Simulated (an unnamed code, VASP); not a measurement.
CrO2 in VASP and in the unnamed code

File INCAR:

```
SYSTEM = CrO2
PREC     = Accurate       ! precision mode
ENCUT    = 520            ! plane-wave cutoff, eV
EDIFF    = 1E-6           ! SCF threshold, eV
ISMEAR   = 0              ! smearing method
SIGMA    = 0.05           ! smearing width, eV
LREAL    = .False.        ! projectors in reciprocal space
LASPH    = .True.         ! aspherical terms in the spheres
NELM     = 150            ! most SCF steps
ALGO     = Normal         ! electronic algorithm
ISIF     = 2              ! what is computed and relaxed
LWAVE    = .False.        ! write WAVECAR
LCHARG   = .False.        ! write CHGCAR
ISPIN    = 2              ! spin polarisation
MAGMOM   = 1.93 1.93 0 0 0 0 ! initial moments
LORBIT   = 11             ! projections on sites
LMAXMIX  = 4              ! l up to which the mixer works
GGA      = PE             ! functional
NBANDS   = 37             ! bands
```

Contents of KPOINTS:

```
Automatic mesh
0
Gamma
  6 6 10
  0 0 0
```

POSCAR

```
CrO2
1.0
    4.4439090576      0.0000000000      0.0000000000
    0.0000000000      4.4439090576      0.0000000000
    0.0000000000      0.0000000000      2.9217460561
Cr O
2 4
Direct
    0.0000000000      0.0000000000      0.0000000000
    0.5000000000      0.5000000000      0.5000000000
    0.3036626104      0.3036626104      0.0000000000
    0.1963373896      0.8036626104      0.5000000000
    0.6963373896      0.6963373896      0.0000000000
    0.8036626104      0.1963373896      0.5000000000
```

Input for the unnamed code:

```yaml
crystal:
  lattice:
    - [4.4439090576, 0.0, 0.0]
    - [0.0, 4.4439090576, 0.0]
    - [0.0, 0.0, 2.9217460561]
  atoms:
    - { symbol: Cr, position: [0.0, 0.0, 0.0], spin: 1.93 }
    - { symbol: Cr, position: [0.5, 0.5, 0.5], spin: 1.93 }
    - { symbol: O, position: [0.3036626104, 0.3036626104, 0.0] }
    - { symbol: O, position: [0.1963373896, 0.8036626104, 0.5] }
    - { symbol: O, position: [0.6963373896, 0.6963373896, 0.0] }
    - { symbol: O, position: [0.8036626104, 0.1963373896, 0.5] }
basis:
  ecutwfc: 420
  ecutrho_ratio: 4
kpoints:
  mp_grid: { grid: [6, 6, 10] }
  band_path:
    path:
      - [[0.0, 0.0, 0.0], [0.0, 0.5, 0.0], [0.5, 0.5, 0.0], [0.0, 0.0, 0.0], [0.0, 0.0, 0.5], [0.0, 0.5, 0.5], [0.5, 0.5, 0.5], [0.0, 0.0, 0.5]]
      - [[0.0, 0.5, 0.0], [0.0, 0.5, 0.5]]
      - [[0.5, 0.5, 0.0], [0.5, 0.5, 0.5]]
    npoints: 14
hamiltonian:
  xc: pbe
scf:
  occupations: { method: gaussian, width: 0.05 }
  lower_state_search: "off"
  n_extra_bands: 21
output:
  forces: true
  stress: true
  eigenvalues: true
  populations: true
  dos: { projected: true, de: 0.02, nscf_kmesh: { grid: [9, 9, 15] } }
  bader: true
magnetization:
  spin_polarized: true
checkpoint:
  read: start.run
  write: ck
  compress: false
  write_wavefunctions: false
  write_every: 100000
```

Alike in both runs: task single point; functional PBE; k mesh 6 × 6 × 10; occupations gaussian, width 0.05 eV; collinear spin.

|  | VASP | unnamed code |
| --- | --- | --- |
| version | VASP 6.6.1 | unnamed code |
| potentials or method | VASP PAW PBE potentials, release 64 (Cr_pv, O) | scalar-relativistic, plane waves, PAW |
| plane-wave cutoff (eV) | 520 | 420 |
| valence electrons in the cell | 48 | 52 |

|  | VASP | unnamed code | unnamed code less VASP |
| --- | --- | --- | --- |
| gap on the k mesh at the Fermi level (eV) | none | none | - |
| pressure (GPa) | 0.6 | 0.0 | -0.60 |
| traceless stress, the component that is largest in VASP (GPa) | 0.18 | 0.00 | -0.186 |
| rms of the force components (eV/Å) | 0.010 | 0.000 | -0.0099 |
| net moment per atom (μB) | 0.67 | 0.67 | 0.000 |
| size of the moment on the site where the two differ most (μB) | 2.11 | 1.75 | -0.356 |

Site moments also hang on the region over which each program counts them. Atom by atom the forces differ by 0.010 eV/Å (rms over components). A gap of «none» marks a metal or a gap that the smearing closes. With one functional, cell and mesh, what is left measures potentials, basis and numerics. VASP's potentials hold 48 valence electrons a cell and the unnamed code's 52, so a difference there can come from the potentials and not from the codes. The unnamed code's warnings: stability check not made.

Time and hardware:

- unnamed code: 24 s of wall time on 4 threads of an Arm Neoverse V1, started by `dft run input.yaml --threads 4 --pin off --max-ram 10240MiB --backend cpu --events-out ev --progress --plain --runs-dir out`.

Each time is that of a single run on a host shared with other jobs, which can slow it. A time includes anything else that the run computed. The unnamed code was a development build. These times show the scale of the cost.
